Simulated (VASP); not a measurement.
# Si32C (a cell with a defect) in VASP: single point with PBE

Aim: the single point of Si32C (a cell with a defect) with PBE.

Program: VASP 6.6.1. These are calculated values, not measurements. Logs are shortened: lines on timing, memory, paths and dates and some standing lists are left out, and cuts for length are marked.

### 1 The cell of the first run

The cell holds a defect, 33 atoms: a = 9.474 Å, b = 9.474 Å, c = 9.474 Å, α = 109.47°, β = 109.47°, γ = 109.47°.

### 2 Single point, PBE

The input, INCAR:

```
SYSTEM = Si32C
  PREC = Accurate
  ENCUT = 520
  EDIFF = 1E-6
  ISMEAR = -1
  SIGMA = 0.01
  LREAL = Auto
  LASPH = .TRUE.
  NELM = 120
  ALGO = Normal
  ISIF = 2
  LWAVE = .FALSE.
  LCHARG = .TRUE.
  GGA = PE
  LELF = .TRUE.
  LVHAR = .TRUE.
  NBANDS = 88
  GGA_COMPAT = .FALSE.
```

The input, KPOINTS:

```
Automatic mesh
0
Gamma
  1 1 1
  0.25 0.25 0.25
```

The input, POSCAR:

```
Si32C
1.0
   -5.4697269700      5.4697269700      5.4697269700
    5.4697269700     -5.4697269700      5.4697269700
    5.4697269700      5.4697269700     -5.4697269700
Si C
32 1
Direct
   -0.0057923367     -0.0013365384      0.2478906182
   -0.0112433400      0.2392855269     -0.0085568256
   -0.0076586090      0.4911825608      0.7445457556
   -0.0028803997      0.7469159836      0.5025558890
    0.2432247546     -0.0043988484     -0.0073066718
    0.2440699522      0.2456798132      0.7486646998
    0.2444715262      0.4910758827      0.4978070231
    0.2377355409      0.7354853400      0.2390083650
    0.4977684471     -0.0117150272      0.7114063501
    0.4918677870      0.2127863980      0.4772207122
    0.4907978067      0.4940075647      0.2510789858
    0.4909095124      0.7518641282     -0.0057665584
    0.7465590188     -0.0049676154      0.4980178197
    0.7463111088      0.2458591640      0.2389946531
    0.7653733949      0.5252607700      0.0299465587
    0.7460054263      0.7338299557      0.7472403143
   -0.0047922867     -0.0064205216      0.4961156224
   -0.0038361147      0.2468164330      0.2446897272
   -0.0126293324      0.4874263404     -0.0093359322
   -0.0026841376      0.7427051702      0.7490149001
    0.2326424165     -0.0181912188      0.2333261801
    0.2417902223      0.2459855871     -0.0026366033
    0.2440566974      0.4951832175      0.7484502467
    0.2381044807      0.7356793167      0.4889594151
    0.4931784557      0.0039480947     -0.0175329592
    0.5188524977      0.2860757966      0.7931637217
    0.4927032034      0.4810956771      0.5011005147
    0.4940413872      0.7474538533      0.2477480151
    0.7485997971     -0.0179970592      0.7429426592
    0.7505325261      0.2419213075      0.4888312551
    0.7458636459      0.5009857009      0.2604480092
    0.7435264177      0.7544447872      0.0014654296
    0.5740443750      0.1628008134      0.6535335346
```

Potentials or basis: VASP PAW PBE potentials, release 64 (Si, C).

Command:

```
cat potpaw_PBE.64/Si/POTCAR potpaw_PBE.64/C/POTCAR > POTCAR
mpirun -np 1 vasp_std > vasp.out
```

OUTCAR:

```text
SYSTEM = Si32C
   PREC = Accurate
   ENCUT = 520
   EDIFF = 1E-6
   ISMEAR = -1
   LREAL = Auto
   LASPH = .TRUE.
   NELM = 120
   ISIF = 2
   GGA = PE

 ion  position               nearest neighbor table
   1  0.994  0.999  0.248-  32 2.34  18 2.36  21 2.36  17 2.37
   2  0.989  0.239  0.991-  18 2.35  19 2.36  22 2.36  29 2.36
   3  0.992  0.491  0.745-  20 2.35  19 2.36  23 2.36  30 2.36
   4  0.997  0.747  0.503-  31 2.34  20 2.35  17 2.36  24 2.36
   5  0.243  0.996  0.993-  20 2.35  21 2.36  22 2.36  25 2.38
   6  0.244  0.246  0.749-  22 2.36  23 2.36  26 2.37  17 2.38
   7  0.244  0.491  0.498-  18 2.36  23 2.36  24 2.37  27 2.38
   8  0.238  0.735  0.239-  19 2.36  28 2.36  24 2.37  21 2.37
   9  0.498  0.988  0.711-  33 1.90  29 2.32  24 2.34  25 2.54  26 2.58
  10  0.492  0.213  0.477-  33 1.88  21 2.33  30 2.33  27 2.47  26 2.74
  11  0.491  0.494  0.251-  31 2.37  22 2.37  28 2.40  27 2.41
  12  0.491  0.752  0.994-  32 2.36  23 2.37  28 2.41  25 2.42
  13  0.747  0.995  0.498-  30 2.36  29 2.36  17 2.37  28 2.37
  14  0.746  0.246  0.239-  18 2.35  31 2.36  30 2.37  25 2.38
  15  0.765  0.525  0.030-  26 2.28  31 2.33  32 2.34  19 2.37
  16  0.746  0.734  0.747-  20 2.35  29 2.36  32 2.36  27 2.38
  17  0.995  0.994  0.496-   4 2.36   1 2.37  13 2.37   6 2.38
  18  0.996  0.247  0.245-  14 2.35   2 2.35   1 2.36   7 2.36
  19  0.987  0.487  0.991-   2 2.36   8 2.36   3 2.36  15 2.37
  20  0.997  0.743  0.749-   5 2.35   4 2.35  16 2.35   3 2.35
  21  0.233  0.982  0.233-  10 2.33   5 2.36   1 2.36   8 2.37
  22  0.242  0.246  0.997-   2 2.36   5 2.36   6 2.36  11 2.37
  23  0.244  0.495  0.748-   3 2.36   7 2.36   6 2.36  12 2.37
  24  0.238  0.736  0.489-   9 2.34   4 2.36   8 2.37   7 2.37
  25  0.493  0.004  0.982-  14 2.38   5 2.38  12 2.42   9 2.54
  26  0.519  0.286  0.793-  33 1.80  15 2.28   6 2.37   9 2.58  10 2.74
  27  0.493  0.481  0.501-   7 2.38  16 2.38  11 2.41  10 2.47
  28  0.494  0.747  0.248-   8 2.36  13 2.37  11 2.40  12 2.41
  29  0.749  0.982  0.743-   9 2.32  16 2.36  13 2.36   2 2.36
  30  0.751  0.242  0.489-  10 2.33  13 2.36   3 2.36  14 2.37
  31  0.746  0.501  0.260-  15 2.33   4 2.34  14 2.36  11 2.37
  32  0.744  0.754  0.001-  15 2.34   1 2.34  16 2.36  12 2.36
  33  0.574  0.163  0.654-  26 1.80  10 1.88   9 1.90

  LATTYP: Found a body centered cubic cell.
 ALAT       =    10.9394539400

  Lattice vectors:

 A1 = (  -5.4697269700,   5.4697269700,   5.4697269700)
 A2 = (   5.4697269700,  -5.4697269700,   5.4697269700)
 A3 = (   5.4697269700,   5.4697269700,  -5.4697269700)

Analysis of symmetry for initial positions (statically):
=====================================================================
 Subroutine PRICEL returns:
 Original cell was already a primitive cell.

[... 168 lines left out ...]
   TEBEG  =    0.0;   TEEND  =   0.0 temperature during run
   PSTRESS=    0.0 pullay stress
   NELECT =     132.0000    total number of electrons
   NUPDOWN=      -1.0000    fix difference up-down
   EMIN   =  10.00;   EMAX   =-10.00  energy-range for DOS
   EFERMI =   0.00;   METHOD = LEGACY
   ISMEAR =    -1;   SIGMA  =   0.01  broadening in eV -4-tet -1-fermi 0-gaus
   EFERMI_NEDOS =   21; number of points for ismear=-14 and -15
   IALGO  =     38    algorithm
   IMIX   =      4    mixing-type and parameters
     AMIX     =   0.40;   BMIX     =  1.00
     AMIX_MAG =   1.60;   BMIX_MAG =  1.00
  volume/ion in A,a.u.               =      19.84       133.86
  Fermi-wavevector in a.u.,A,eV,Ry     =   0.960020  1.814176 12.539664  0.921639
  Thomas-Fermi vector in A             =   2.089268
   LORBIT       =      0    0 simple, 1 ext, 2 COOP (PROOUT), +10 PAW based schemes
   GGA     = PE    functional components
   LHFCALC =     F    Hartree Fock is set to
   AEXX    =    0.0000 exact exchange contribution
   IVDW    =     0    specifies the selected vdW correction
   LEPSILON=     F    determine dielectric tensor
   LRPA    =     F    only Hartree local field effects (RPA)
 non-spin polarized calculation
  energy-cutoff  :      520.00
  volume of cell :      654.57
 maximum number of plane-waves:     17604
 NGX is ok and might be reduce to    70

 number of electron     131.9999999 magnetization

 Free energy of the ion-electron system (eV)
  ---------------------------------------------------
  ext. energy  EPLUGINS =         0.00000000
  ---------------------------------------------------
  free energy    TOTEN  =      -176.99807034 eV

  energy without entropy =     -176.99807034  energy(sigma->0) =     -176.99807034

 E-fermi :   5.6367     XC(G=0):  -9.3866

 val. band max:        5.3582545319   @ k =   0.2500   0.2500   0.2500
 cond. band min:       6.4259054472   @ k =   0.2500   0.2500   0.2500
 fundamental gap:      1.0676509152
 Fermi energy:         5.6366511801

 k-point     1 :       0.2500    0.2500    0.2500
  band No.  band energies     occupation
      1      -7.3377      2.00000
      2      -5.3886      2.00000
      3      -5.3500      2.00000
      4      -5.3338      2.00000
      5      -4.6653      2.00000
      6      -3.7982      2.00000
[... 70 lines left out ...]
     77       7.4432      0.00000
     78       7.5525      0.00000
 [bands above 78 left out]

------------------------ aborting loop because EDIFF is reached ----------------------------------------

  FORCE on cell =-STRESS in cart. coord.  units (eV):
  Direction    XX          YY          ZZ          XY          YZ          ZX
  --------------------------------------------------------------------------------------
  -------------------------------------------------------------------------------------
  Total       10.2120590      1.5251236     -0.0030103      1.4641798      4.2467288      0.5563142
  in kB       24.9957955      3.7330059     -0.0073683      3.5838354     10.3946093      1.3616759
  external PRESSURE =       9.5738110 kB  Pullay stress =       0.0000000 kB

 VOLUME and BASIS-vectors are now :
 -----------------------------------------------------------------------------
  energy-cutoff  :      520.00
  volume of cell :      654.57
      direct lattice vectors                 reciprocal lattice vectors
    -5.469726970  5.469726970  5.469726970     0.000000000  0.091412241  0.091412241
     5.469726970 -5.469726970  5.469726970     0.091412241  0.000000000  0.091412241
     5.469726970  5.469726970 -5.469726970     0.091412241  0.091412241  0.000000000

 POSITION                                       TOTAL-FORCE (eV/Angst)
 -----------------------------------------------------------------------------------
      1.38027      1.33152      9.54457        -0.037260      0.032218      0.058152
      1.32352      9.52233      1.29413         0.004240      0.022032      0.014968
      1.33126      6.81366      4.04201        -0.013935     -0.063012     -0.041887
      1.38030      4.11739      6.79055        -0.016368      0.024028      0.021126
      9.54505      1.31447      1.34628        -0.034124      0.001624      0.038328
      4.10380      4.08619     -1.41619         0.113591     -0.069354     -0.033048
[... 25 lines left out ...]
      0.06774     -0.05171      8.18548        -0.003189      0.023016      0.028375
      1.32526      5.82404      0.45569         0.196420     -0.122926     -0.546328
 -----------------------------------------------------------------------------------
    total drift:                               -0.004264     -0.002099      0.009185

  FREE ENERGIE OF THE ION-ELECTRON SYSTEM (eV)
  ---------------------------------------------------
  free  energy   TOTEN  =      -176.9980703387 eV

  energy  without entropy=     -176.9980703387  energy(sigma->0) =     -176.99807034
```

OSZICAR:

```text
N       E                     dE             d eps       ncg     rms          rms(c)
DAV:   1     0.344652522312E+03    0.34465E+03   -0.50708E+04   176   0.124E+03
DAV:   2    -0.146479268308E+03   -0.49113E+03   -0.46785E+03   216   0.184E+02
DAV:   3    -0.181577428999E+03   -0.35098E+02   -0.34248E+02   216   0.435E+01
DAV:   4    -0.182621959989E+03   -0.10445E+01   -0.10376E+01   216   0.905E+00
DAV:   5    -0.182652958837E+03   -0.30999E-01   -0.30971E-01   208   0.151E+00    0.212E+01
DAV:   6    -0.177488268628E+03    0.51647E+01   -0.11044E+01   272   0.965E+00    0.127E+01
DAV:   7    -0.177167545808E+03    0.32072E+00   -0.68581E+00   192   0.573E+00    0.564E+00
DAV:   8    -0.177028802592E+03    0.13874E+00   -0.14284E+00   248   0.290E+00    0.174E+00
DAV:   9    -0.176983860384E+03    0.44942E-01   -0.55459E-01   240   0.186E+00    0.568E-01
DAV:  10    -0.176995309623E+03   -0.11449E-01   -0.97317E-02   192   0.703E-01    0.403E-01
DAV:  11    -0.176997406836E+03   -0.20972E-02   -0.19961E-02   240   0.337E-01    0.163E-01
DAV:  12    -0.176997914727E+03   -0.50789E-03   -0.31954E-03   200   0.150E-01    0.748E-02
DAV:  13    -0.176998039803E+03   -0.12508E-03   -0.54369E-04   200   0.554E-02    0.319E-02
DAV:  14    -0.176998069731E+03   -0.29928E-04   -0.60865E-05   200   0.236E-02    0.140E-02
DAV:  15    -0.176998070339E+03   -0.60766E-06   -0.87553E-06   208   0.822E-03
   1 F= -.17699807E+03 E0= -.17699807E+03  d E =-.468236E-12
```

stdout:

```text
POSCAR found type information on POSCAR SiC
 POSCAR found :  2 types and      33 ions
 scaLAPACK will be used
 LDA part: xc-table for (Slater+PW92), standard interpolation
 POSCAR, INCAR and KPOINTS ok, starting setup
 FFT: planning ... GRIDC
 FFT: planning ... GRID_SOFT
 FFT: planning ... GRID
 WAVECAR not read
 entering main loop
```

Wall time 3.8 min (1 thread of Intel Xeon 8481C, shared host); peak memory 0.65 GiB.

Results:

* Free energy: -176.9981 eV
* Pressure: 1.0 GPa
* Largest force: 0.593 eV/Å
* Band gap on the k mesh: 1.07 eV

Forces in eV/Å, atoms in the order of the input:
```
Si  -0.037  0.032  0.058
Si   0.004  0.022  0.015
Si  -0.014 -0.063 -0.042
Si  -0.016  0.024  0.021
Si  -0.034  0.002  0.038
Si   0.114 -0.069 -0.033
Si   0.005 -0.005  0.017
Si  -0.028 -0.014  0.025
Si  -0.086 -0.018  0.074
Si  -0.055  0.135 -0.007
Si   0.000  0.047  0.001
Si  -0.006  0.002  0.033
Si  -0.119  0.067  0.087
Si  -0.007  0.026  0.012
Si   0.006  0.001 -0.004
Si   0.005 -0.001  0.022
Si  -0.054  0.026  0.047
Si  -0.005  0.020  0.011
Si  -0.022 -0.013  0.004
Si  -0.002 -0.005  0.009
Si  -0.028  0.034  0.071
Si   0.022  0.028  0.003
Si   0.051 -0.058  0.019
Si  -0.018 -0.015  0.037
Si  -0.025 -0.008  0.072
Si   0.233 -0.132 -0.071
Si   0.012  0.044 -0.029
Si  -0.016  0.017  0.013
Si  -0.038  0.007  0.077
Si  -0.032 -0.053 -0.078
Si  -0.002  0.023  0.017
Si  -0.003  0.023  0.028
C    0.196 -0.123 -0.546
```

Stress tensor (GPa, compression positive):
```
2.50 0.36 0.14
0.36 0.37 1.04
0.14 1.04 0.00
```

Levels at points of the mesh, in eV from the valence-band top:
| k point | band 64 | band 65 | band 66 | band 67 | band 68 | band 69 |
| --- | --- | --- | --- | --- | --- | --- |
| (0.25, 0.25, 0.25) | -0.36 | -0.26 | 0.00 | 1.07 | 1.55 | 1.74 |

Caveat: the k points lie up to 0.81 Å⁻¹ apart, too coarse for converged energies, forces and pressures.
